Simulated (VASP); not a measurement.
Here is a VASP 6.6.1 calculation.

POSCAR

```
ZnSe
1.0
    0.0000000000      2.8340000000      2.8340000000
    2.8340000000      0.0000000000      2.8340000000
    2.8340000000      2.8340000000      0.0000000000
Zn Se
1 1
Direct
    0.0000000000      0.0000000000      0.0000000000
    0.2500000000      0.2500000000      0.2500000000
```

File INCAR.step1:

```
PREC = Accurate
ENCUT = 550
ISMEAR = 0
SIGMA = 0.1
LREAL = F
LASPH = T
NELM = 120
NBANDS = 16
GGA = PE
ALGO = Normal
EDIFF = 1E-5
LWAVE = T
LCHARG = F
GGA_COMPAT = F
```

Contents of INCAR.step2:

```
PREC = Accurate
ENCUT = 550
EDIFF = 1E-6
ISMEAR = 0
SIGMA = 0.1
LREAL = F
LASPH = T
NELM = 120
ALGO = Normal
ISIF = 2
LWAVE = F
LCHARG = T
METAGGA = R2SCAN
LMIXTAU = T
LELF = T
LVHAR = T
NBANDS = 16
ISTART = 1
GGA_COMPAT = F
```

The input KPOINTS:

```
Automatic mesh
0
Gamma
  6 6 6
```

Potentials or basis: VASP PAW PBE potentials, release 64 (Zn, Se).

Launch:

```sh
$ cat potpaw_PBE.64/Zn/POTCAR potpaw_PBE.64/Se/POTCAR > POTCAR
$ cp INCAR.step1 INCAR
$ mpirun -np 1 vasp_std > vasp.out
$ cp INCAR.step2 INCAR
$ mpirun -np 1 vasp_std > vasp.out
```

Task: Predict the pressure.

Result: 0.0 GPa.

Task: Predict the band gap on the k mesh.

Result: 1.87 eV.

Caveat: the PAW data sets were made with another functional, which shifts forces and pressure a little.

Time and hardware: the r2SCAN single point behind this (2 atoms in its input) took 71 s of wall time on one MPI rank of Intel Xeon 8481C. The host was shared with other jobs.
